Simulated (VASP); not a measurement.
# B5Ru3 (P1) in VASP: relaxation of cell and atoms with PBE

Aim: the relaxation of cell and atoms of B5Ru3 with PBE.

Everything below comes from runs of VASP 6.6.1. Logs are shortened: lines on timing, memory, paths and dates and some standing lists are left out, and cuts for length are marked.

### 1 The cell of the first run

The typed cell holds 8 atoms: a = 2.875 Å, b = 2.905 Å, c = 9.808 Å, α = 88.25°, β = 91.66°, γ = 120.77°.

### 2 Relaxation of cell and atoms, PBE

The input, INCAR:

```
SYSTEM = B5Ru3
PREC = Accurate
ENCUT = 600
EDIFF = 1E-6
ISMEAR = 0
SIGMA = 0.2
LREAL = .False.
LASPH = .True.
NELM = 60
ALGO = Normal
ISIF = 3
LWAVE = .False.
LCHARG = .False.
GGA = PE
IBRION = 2
NSW = 80
EDIFFG = -0.025
```

The input, KPOINTS:

```
Automatic mesh
0
Gamma
  12 12 2
  0 0 0
```

The input, POSCAR:

```
B5Ru3
1.0
    2.8747619321     -0.0279294748     -0.0412438528
   -1.4615686007      2.5100955250      0.0437352858
   -0.1428534930      0.0924408811      9.8060702023
B Ru
5 3
Direct
    0.2943928401      0.6646332496      0.6630360431
    0.6448236164      0.3405294230      0.7019026612
    0.3401199678      0.7292293591      0.3572574655
    0.7068176476      0.3639318649      0.2965770031
   -0.0756786085     -0.0728652042      0.0044208081
    0.3655105539      0.6589586601      0.8528506542
    0.3161560594      0.6231148298      0.1421471399
    0.7411912566      0.3591344843      0.4818082249
```

Potentials or basis: VASP PAW PBE potentials, release 64 (B, Ru_pv).

Run with:

```console
$ cat potpaw_PBE.64/B/POTCAR potpaw_PBE.64/Ru_pv/POTCAR > POTCAR
$ mpirun -np 1 vasp_std > vasp.out
```

OUTCAR:

```text
SYSTEM = B5Ru3
   PREC = Accurate
   ENCUT = 600
   EDIFF = 1E-6
   ISMEAR = 0
   LREAL = .False.
   LASPH = .True.
   NELM = 60
   ISIF = 3
   GGA = PE
   IBRION = 2
   NSW = 80
   EDIFFG = -0.025

 ion  position               nearest neighbor table
   1  0.294  0.665  0.663-   2 1.66   2 1.72   2 1.74   6 1.87   8 2.23   8 2.48   8 2.64
   2  0.645  0.341  0.702-   1 1.66   1 1.72   1 1.74   6 2.15   8 2.18   6 2.24   6 2.30
   3  0.340  0.729  0.357-   4 1.67   4 1.69   8 1.94   4 1.95   8 2.02   7 2.14   8 2.25
   4  0.707  0.364  0.297-   3 1.67   3 1.69   8 1.82   3 1.95   7 2.16   7 2.20   7 2.41
   5  0.924  0.927  0.004-   6 2.01   7 2.04   7 2.18   7 2.22   6 2.34   6 2.37
   6  0.366  0.659  0.853-   1 1.87   5 2.01   2 2.15   2 2.24   2 2.30   5 2.34   5 2.37   7 2.84

   7  0.316  0.623  0.142-   5 2.04   3 2.14   4 2.16   5 2.18   4 2.20   5 2.22   4 2.41   6 2.84

   8  0.741  0.359  0.482-   4 1.82   3 1.94   3 2.02   2 2.18   1 2.23   3 2.25   1 2.48   1 2.64

  LATTYP: Found a triclinic cell.
 ALAT       =     4.9927099567
 B/A-ratio  =     0.5720878144
 C/A-ratio  =     1.9643733417
 COS(alpha) =     0.0018564669
 COS(beta)  =     0.0188232176
 COS(gamma) =     0.8641601769

  Lattice vectors:

 A1 = (   0.0483752693,  -4.9922615752,  -0.0462267188)
 A2 = (  -1.4131933314,  -2.4821660502,  -0.0024914330)
 A3 = (   0.1428534930,  -0.0924408811,  -9.8060702023)

Analysis of symmetry for initial positions (statically):
=====================================================================
 Subroutine PRICEL returns:
 Original cell was already a primitive cell.

 Routine SETGRP: Setting up the symmetry group for a
 triclinic supercell.

 Subroutine GETGRP returns: Found  1 space group operations
 (whereof  1 operations were pure point group operations)
 out of a pool of  2 trial point group operations.

The static configuration has the point symmetry C_1 .

Analysis of symmetry for dynamics (positions and initial velocities):
=====================================================================
 Subroutine PRICEL returns:
 Original cell was already a primitive cell.

 Routine SETGRP: Setting up the symmetry group for a
 triclinic supercell.

 Subroutine GETGRP returns: Found  1 space group operations
 (whereof  1 operations were pure point group operations)
 out of a pool of  2 trial point group operations.

The dynamic configuration has the point symmetry C_1 .

 Subroutine INISYM returns: Found  1 space group operations
 (whereof  1 operations are pure point group operations),
 and found     1 'primitive' translations

----------------------------------------------------------------------------------------

                                     Primitive cell

  volume of cell :      70.3389

  direct lattice vectors                    reciprocal lattice vectors
     2.874761932 -0.027929475 -0.041243853     0.349879217  0.203670946  0.003177006
    -1.461568601  2.510095525  0.043735286     0.003839492  0.400691697 -0.003721349
    -0.142853493  0.092440881  9.806070202     0.001454451 -0.000930464  0.102007610

  length of vectors
     2.875193433  2.904939775  9.807546342     0.404854807  0.400727371  0.102022222

  position of ions in fractional coordinates (direct lattice)
     0.294392840  0.664633250  0.663036043
     0.644823616  0.340529423  0.701902661
     0.340119968  0.729229359  0.357257465
     0.706817648  0.363931865  0.296577003
     0.924321392  0.927134796  0.004420808
     0.365510554  0.658958660  0.852850654
     0.316156059  0.623114830  0.142147140
     0.741191257  0.359134484  0.481808225

  ion indices of the primitive-cell ions
   primitive index   ion index
                 1           1
                 2           2
                 3           3
                 4           4
                 5           5
                 6           6
                 7           7
                 8           8

----------------------------------------------------------------------------------------

 KPOINTS: Automatic mesh

Automatic generation of k-mesh.
 Grid dimensions read from file:
 generate k-points for:   12   12    2

 Generating k-lattice:

  Cartesian coordinates                     Fractional coordinates (reciprocal lattice)
     0.029156601  0.016972579  0.000264751     0.083333333 -0.000000000  0.000000000
     0.000319958  0.033390975 -0.000310112    -0.000000000  0.083333333  0.000000000
     0.000727225 -0.000465232  0.051003805    -0.000000000  0.000000000  0.500000000

  Length of vectors
     0.033737901  0.033393948  0.051011111

  Shift w.r.t. Gamma in fractional coordinates (k-lattice)
     0.000000000  0.000000000  0.000000000

 Subroutine IBZKPT returns following result:
 ===========================================

 Found    148 irreducible k-points:

 Following reciprocal coordinates:
            Coordinates               Weight
  0.000000  0.000000  0.000000      1.000000
  0.083333 -0.000000 -0.000000      2.000000
  0.166667 -0.000000 -0.000000      2.000000
  0.250000 -0.000000 -0.000000      2.000000
  0.333333 -0.000000  0.000000      2.000000
  0.416667 -0.000000 -0.000000      2.000000
[... 16 lines left out ...]
  0.250000  0.166667 -0.000000      2.000000
  0.333333  0.166667  0.000000      2.000000
 [... further k-points ...]
   k-points           NKPTS =    148   k-points in BZ     NKDIM =    148   number of bands    NBANDS=     34
   number of dos      NEDOS =    301   number of ions     NIONS =      8
   total plane-waves  NPLWV =  46080
   dimension x,y,z NGX =    24 NGY =   24 NGZ =   80
   dimension x,y,z NGXF=    48 NGYF=   48 NGZF=  160
   ions per type =               5   3
   NGX,Y,Z   is equivalent  to a cutoff of  13.88, 13.73, 13.56 a.u.
   NGXF,Y,Z  is equivalent  to a cutoff of  27.75, 27.47, 27.12 a.u.
 SYSTEM =  B5Ru3
   PREC   = accura    normal or accurate (medium, high low for compatibility)
   ISTART =      0    job   : 0-new  1-cont  2-samecut
   ICHARG =      2    charge: 1-file 2-atom 10-const
   ISPIN  =      1    spin polarized calculation?
   LNONCOLLINEAR =      F non collinear calculations
   LSORBIT =      F    spin-orbit coupling
   LASPH  =      T    aspherical Exc in radial PAW
   ENCUT  =  600.0 eV  44.10 Ry    6.64 a.u.   5.74  5.80 19.59*2*pi/ulx,y,z
   NELM   =     60;   NELMIN=  2; NELMDL= -5     # of ELM steps
   EDIFF  = 0.1E-05   stopping-criterion for ELM
   LREAL  =      F    real-space projection
   EDIFFG = -.3E-01   stopping-criterion for IOM
   NSW    =     80    number of steps for IOM
   IBRION =      2    ionic relax: 0-MD 1-quasi-New 2-CG
   NFREE  =      1    steps in history (QN), initial steepest desc. (CG)
   ISIF   =      3    stress and relaxation
   ISYM   =      2    0-nonsym 1-usesym 2-fastsym
   POTIM  = 0.5000    time-step for ionic-motion
   TEBEG  =    0.0;   TEEND  =   0.0 temperature during run
   PSTRESS=    0.0 pullay stress
   NELECT =      57.0000    total number of electrons
   NUPDOWN=      -1.0000    fix difference up-down
   EMIN   =  10.00;   EMAX   =-10.00  energy-range for DOS
   EFERMI =   0.00;   METHOD = LEGACY
   ISMEAR =     0;   SIGMA  =   0.20  broadening in eV -4-tet -1-fermi 0-gaus
   EFERMI_NEDOS =   21; number of points for ismear=-14 and -15
   IALGO  =     38    algorithm
   IMIX   =      4    mixing-type and parameters
     AMIX     =   0.40;   BMIX     =  1.00
     AMIX_MAG =   1.60;   BMIX_MAG =  1.00
  volume/ion in A,a.u.               =       8.79        59.33
  Fermi-wavevector in a.u.,A,eV,Ry     =   1.526281  2.884253 31.695235  2.329534
  Thomas-Fermi vector in A             =   2.634336
   LORBIT       =      0    0 simple, 1 ext, 2 COOP (PROOUT), +10 PAW based schemes
   GGA     = PE    functional components
   LHFCALC =     F    Hartree Fock is set to
   AEXX    =    0.0000 exact exchange contribution
   IVDW    =     0    specifies the selected vdW correction
   LEPSILON=     F    determine dielectric tensor
   LRPA    =     F    only Hartree local field effects (RPA)
 conjugate gradient relaxation of ions
 non-spin polarized calculation
 Gauss-broadening in eV      SIGMA  =   0.20
  energy-cutoff  :      600.00
  volume of cell :       70.34
 maximum number of plane-waves:      2372
   NGX = 11   NGY = 11   NGZ = 39

--------------------------------------- Ionic step        1  -------------------------------------------

 number of electron      57.0000000 magnetization

 Free energy of the ion-electron system (eV)
  ---------------------------------------------------
  ext. energy  EPLUGINS =         0.00000000
  ---------------------------------------------------
  free energy    TOTEN  =       -60.02134437 eV

  energy without entropy =      -59.94675066  energy(sigma->0) =      -59.98404751

------------------------ aborting loop because EDIFF is reached ----------------------------------------

  FORCE on cell =-STRESS in cart. coord.  units (eV):
  Direction    XX          YY          ZZ          XY          YZ          ZX
  --------------------------------------------------------------------------------------
  -------------------------------------------------------------------------------------
  Total       10.3555155      8.6895365     32.7956233      5.3767409     -1.3859143      0.8122413
  in kB      235.8775143    197.9299128    747.0173875    122.4711887    -31.5683006     18.5011998
  external PRESSURE =     393.6082715 kB  Pullay stress =       0.0000000 kB
[... 71 lines left out ...]
--------------------------------------- Ionic step        3  -------------------------------------------

 number of electron      56.9999996 magnetization

 E-fermi :   9.8822     XC(G=0): -12.9397

 val. band max:        9.8690675092   @ k =   0.0833   0.5000  -0.0000
 cond. band min:       9.8873281324   @ k =   0.5000   0.2500   0.5000
 fundamental gap:      0.0182606232
 Fermi energy:         9.8822113806

 k-point     1 :       0.0000    0.0000    0.0000
  band No.  band energies     occupation
      1     -34.0009      2.00000
      2     -33.7131      2.00000
      3     -33.5555      2.00000
      4     -33.4391      2.00000
      5     -33.3695      2.00000
      6     -33.2526      2.00000
[... 877 lines left out ...]
     33      11.5431      0.00000
     34      12.2259      0.00000

 [... further k-points ...]

------------------------ aborting loop because EDIFF is reached ----------------------------------------

  FORCE on cell =-STRESS in cart. coord.  units (eV):
  Direction    XX          YY          ZZ          XY          YZ          ZX
  --------------------------------------------------------------------------------------
  -------------------------------------------------------------------------------------
  Total       -3.9451133     -4.2345718     -9.6809182      0.7591367     -0.7764385      2.1074834
  in kB      -80.5476214    -86.4575120   -197.6559026     15.4993397    -15.8525927     43.0286173
  external PRESSURE =    -121.5536787 kB  Pullay stress =       0.0000000 kB
[... 23 lines left out ...]
  FREE ENERGIE OF THE ION-ELECTRON SYSTEM (eV)
  ---------------------------------------------------
  free  energy   TOTEN  =       -62.3658777023 eV

  energy  without entropy=      -62.2876300051  energy(sigma->0) =      -62.32675385

[... ionic steps 4 to 15 ...]

--------------------------------------- Ionic step       16  -------------------------------------------

 number of electron      56.9999997 magnetization

------------------------ aborting loop because EDIFF is reached ----------------------------------------
[... 79 lines left out ...]
--------------------------------------- Ionic step       18  -------------------------------------------

 number of electron      56.9999996 magnetization

 Free energy of the ion-electron system (eV)
  ---------------------------------------------------
  ext. energy  EPLUGINS =         0.00000000
  ---------------------------------------------------
  free energy    TOTEN  =       -63.27716613 eV

  energy without entropy =      -63.21981357  energy(sigma->0) =      -63.24848985

 E-fermi :  10.7535     XC(G=0): -13.2165

 val. band max:       10.7505727840   @ k =   0.3333   0.4167   0.5000
 cond. band min:      10.7810003282   @ k =   0.3333   0.3333   0.5000
 fundamental gap:      0.0304275442
 Fermi energy:        10.7534886378

 k-point     1 :       0.0000    0.0000    0.0000
  band No.  band energies     occupation
      1     -33.3696      2.00000
      2     -33.0437      2.00000
      3     -32.8791      2.00000
      4     -32.7511      2.00000
      5     -32.7505      2.00000
      6     -32.4157      2.00000
[... 877 lines left out ...]
     33      12.8946      0.00000
     34      13.1259      0.00000

 [... further k-points ...]

------------------------ aborting loop because EDIFF is reached ----------------------------------------

  FORCE on cell =-STRESS in cart. coord.  units (eV):
  Direction    XX          YY          ZZ          XY          YZ          ZX
  --------------------------------------------------------------------------------------
  -------------------------------------------------------------------------------------
  Total        0.0562237      0.1093492      0.1685492      0.0541940      0.0050704      0.0058817
  in kB        1.2096566      2.3526558      3.6263479      1.1659882      0.1090904      0.1265459
  external PRESSURE =       2.3962201 kB  Pullay stress =       0.0000000 kB
[... 23 lines left out ...]
  FREE ENERGIE OF THE ION-ELECTRON SYSTEM (eV)
  ---------------------------------------------------
  free  energy   TOTEN  =       -63.2771661263 eV

  energy  without entropy=      -63.2198135690  energy(sigma->0) =      -63.24848985

 reached required accuracy - stopping structural energy minimisation
```

Wall time 2 h (1 thread of Intel Xeon 8259CL, shared host); peak memory 0.47 GiB.

Results:

```
Free energy                           : -63.2772 eV
Relaxed volume                        : 9.31 Å³/atom
Relaxed cell                          : a = 2.916 Å, b = 2.917 Å, c = 10.113 Å, α = 90.00°, β = 90.00°, γ = 120.04°
Space group after relaxing (to 0.1 Å) : P-6m2 (No. 187)
Energy gained by relaxing             : 407.0 meV/atom
Ionic steps                           : 18
Pressure after relaxing               : 0.2 GPa
Largest force after relaxing          : 0.021 eV/Å
Band gap on the k mesh                : zero (an odd number of electrons rules out a gap without spin polarisation)
```

Forces on the atoms (eV/Å):
```
B    0.020 -0.006  0.005
B   -0.008  0.014 -0.005
B   -0.006 -0.001  0.004
B   -0.011 -0.006 -0.008
B    0.006  0.003  0.004
Ru   0.007  0.002  0.001
Ru  -0.014 -0.011 -0.009
Ru   0.005  0.004  0.009
```

The path:
| step | energy change (eV) | largest force (eV/Å) | pressure (GPa) | volume (Å³) |
| --- | --- | --- | --- | --- |
| 1 | 0.0000 | 8.7709 | 39.36 | 70.34 |
| 2 | 1.6472 | 1.4924 | -37.46 | 94.11 |
| 3 | -2.3445 | 2.1015 | -12.16 | 78.47 |
| 4 | -2.4059 | 2.0403 | -8.68 | 77.53 |
| 5 | -2.4225 | 2.0209 | -5.22 | 76.69 |
| 6 | -2.9999 | 0.9268 | -0.96 | 74.80 |
| 7 | -3.0709 | 0.7692 | 2.33 | 73.93 |
| 8 | -3.1994 | 0.5285 | -0.66 | 74.71 |
| 9 | -3.2023 | 0.5977 | -1.05 | 74.85 |
| 10 | -3.2317 | 0.2466 | 1.19 | 74.31 |
| 11 | -3.2319 | 0.2616 | 1.39 | 74.26 |
| 12 | -3.2455 | 0.2000 | -1.37 | 74.84 |
| 13 | -3.2455 | 0.1998 | -1.35 | 74.84 |
| 14 | -3.2528 | 0.1553 | 0.61 | 74.36 |
| 15 | -3.2530 | 0.1333 | 0.35 | 74.42 |
| 16 | -3.2552 | 0.0658 | -0.06 | 74.53 |
| 17 | -3.2555 | 0.0574 | -0.22 | 74.58 |
| 18 | -3.2558 | 0.0212 | 0.24 | 74.47 |

Final structure:
```xyz
8
Lattice="2.9165 -0.0010 -0.0015 -1.4590 2.5254 0.0017 0.0045 -0.0044 10.1127" Properties=species:S:1:pos:R:3 pbc="T T T"
B    -0.0002    1.6796    6.4957
B     1.4597    0.8361    7.2433
B     0.0029    1.6824    3.6176
B     1.4615    0.8415    2.8692
B     1.4619    2.5196   10.1128
Ru    0.0015    1.6785    8.6826
Ru    0.0029    1.6846    1.4316
Ru    1.4594    0.8387    5.0556
```

Levels at points of the mesh, in eV from the Fermi level:
| k point | band 25 | band 26 | band 27 | band 28 | band 29 | band 30 | band 31 | band 32 | band 33 | band 34 |
| --- | --- | --- | --- | --- | --- | --- | --- | --- | --- | --- |
| (0.00, 0.00, 0.00) | -2.63 | -2.15 | -2.15 | -1.37 | -1.36 | 0.74 | 1.51 | 1.52 | 3.10 | 3.11 |
| (0.50, 0.00, 0.00) | -1.93 | -1.87 | -1.49 | -0.07 | 0.15 | 0.24 | 0.88 | 1.16 | 1.87 | 2.27 |
| (0.00, 0.50, 0.00) | -1.93 | -1.86 | -1.49 | -0.07 | 0.15 | 0.24 | 0.88 | 1.16 | 1.87 | 2.27 |
| (0.50, 0.50, 0.00) | -1.93 | -1.87 | -1.48 | -0.07 | 0.15 | 0.24 | 0.88 | 1.16 | 1.86 | 2.28 |
| (0.00, 0.00, 0.50) | -2.87 | -2.05 | -2.05 | -1.55 | -1.55 | 0.73 | 2.22 | 2.22 | 2.44 | 2.45 |
| (0.50, 0.00, 0.50) | -2.77 | -2.03 | -0.42 | 0.14 | 0.24 | 0.44 | 0.89 | 1.09 | 1.29 | 1.75 |
| (0.00, 0.50, 0.50) | -2.77 | -2.03 | -0.42 | 0.14 | 0.24 | 0.43 | 0.89 | 1.09 | 1.29 | 1.75 |
| (0.50, 0.50, 0.50) | -2.77 | -2.04 | -0.43 | 0.14 | 0.24 | 0.44 | 0.90 | 1.08 | 1.29 | 1.75 |

Caveat: an odd number of electrons without spin polarisation forces a metal; a magnetic or distorted state may lie lower.

The gap in the log of VASP goes by the Fermi energy; the results here count the filled bands.